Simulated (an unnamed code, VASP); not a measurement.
# One calculation of BAs, two programs

```
B As
1.0
     0.00000    2.35418    2.35418
     2.35418    0.00000    2.35418
     2.35418    2.35418    0.00000
B As
1 1
Direct
  0.50000 0.50000 0.50000
  0.00000 0.00000 0.00000
```

Alike in both runs: task single point; functional PBEsol; k mesh 16 × 16 × 16; occupations gaussian, width 0.1 eV; no spin polarisation.

|  | VASP | unnamed code |
| --- | --- | --- |
| version | VASP 6.6.1 | unnamed code |
| potentials or method | VASP PAW PBE potentials, release 64 (B, As), cutoff 500 eV | scalar-relativistic, plane waves, PAW |
| valence electrons in the cell | 8 | 18 |

The unnamed code gave:

```
gap on the k mesh at the Fermi level (eV) : none
pressure (GPa)                            : -10.6
```

Question: Which values does VASP return?

Answer: gap on the k mesh at the Fermi level (eV): none; pressure (GPa): -10.2.

VASP's potentials were made for PBE, not for PBEsol. A gap of «none» marks a metal or a gap that the smearing closes. The functional is the same, so the differences come from potentials, cutoffs and numerics. VASP's potentials hold 8 valence electrons a cell and the unnamed code's 18, so a difference there can come from the potentials and not from the codes.

Time and hardware:

|  | VASP | unnamed code |
| --- | --- | --- |
| wall time | not given | 6.6 s |
| run on | 1 core | 1 thread |
| processor | AMD EPYC 7R13 (Zen 3) | not recorded |
| launch command | `mpirun -np 1 vasp_std > vasp.out` | `dft run input.yaml --threads 1 --pin off --max-ram 1331MiB --backend cpu --events-out ev --progress --plain --runs-dir out` |

Each run was timed once on a shared host, so it is rough. A run may also have computed things that aren't shown. The unnamed code was a development build.
